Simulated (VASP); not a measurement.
A run of VASP 6.6.1:

INCAR

```
SYSTEM = TiSe2
PREC = Accurate ; ENCUT = 500
EDIFF = 1E-6 ; ISMEAR = -1
SIGMA = 0.05 ; LREAL = .False.
LASPH = .True. ; NELM = 120
ALGO = Normal ; ISIF = 2
LWAVE = .False. ; LCHARG = .False.
GGA = LIBXC ; LIBXC1 = GGA_X_B88
LIBXC2 = GGA_C_PBE ; NBANDS = 19
GGA_COMPAT = .False.
```

File KPOINTS:

```
regular mesh
0
Gamma
  9 9 5
  0 0 0
```

The input POSCAR:

```
TiSe2
1.0
    3.5825316519      0.0000000000      0.0000000000
   -1.7912658260      3.1025634204      0.0000000000
    0.0000000000      0.0000000000      6.0830090605
Se Ti
2 1
Direct
    0.6666666667      0.3333333333      0.7448000000
    0.3333333333      0.6666666667      0.2552000000
    0.0000000000      0.0000000000      0.0000000000
```

Potentials or basis: VASP PAW PBE potentials, release 64 (Se, Ti_sv).

Launch:

```console
$ cat potpaw_PBE.64/Se/POTCAR potpaw_PBE.64/Ti_sv/POTCAR > POTCAR
$ mpirun -np 1 vasp_std > vasp.out
```

Hardware: 1 thread of AMD EPYC 9R45 (Zen 5), on a shared host.

Q: Estimate the wall time of this run.

A: Run time: 44 s on 1 thread of AMD EPYC 9R45 (Zen 5), on a shared host, peak memory 0.18 GiB. Counts: scf iterations 16, k points 50.
